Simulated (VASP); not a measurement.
## K: single point with LDA

Crystal: K.

```
K
1.0
    10.18868    0.00960   -0.01613
     0.00962    9.79721   -0.10066
    -0.00756   -0.04690    4.00963
K
1
Direct
  0.00389 0.00237 0.99316
```

This cell differs from its parent crystal: the cell strained at random.

```
Program             : VASP 6.6.1
Task                : single point
Functional          : LDA
Potentials or basis : VASP PAW LDA potentials, release 64 (K_sv)
Cutoff              : 520 eV
k mesh              : 3 × 3 × 6
Occupations         : methfessel-paxton, width 0.1 eV
Spin                : no spin polarisation
```

```yaml
Pressure: 0.0 GPa
Band_gap_on_the_k_mesh: zero (an odd number of electrons rules out a gap without spin polarisation)
```

Levels at points of the mesh, in eV from the Fermi level:
| k point | band 1 | band 2 | band 3 | band 4 | band 5 | band 6 | band 7 | band 8 |
| --- | --- | --- | --- | --- | --- | --- | --- | --- |
| (0.00, 0.00, 0.00) | -31.95 | -15.67 | -15.67 | -15.56 | -0.44 | 1.65 | 1.70 | 2.14 |
| (0.00, 0.00, 0.50) | -31.94 | -15.73 | -15.65 | -15.65 | 1.96 | 2.18 | 2.66 | 2.67 |

It took 110 s on 1 thread of Intel(R) Xeon(R) Platinum 8259CL CPU @ 2.50GHz (Skylake/Cascade Lake), with other jobs on the host, peak memory 0.38 GiB.

Caveat: the cell differs from its parent crystal (the cell strained at random).
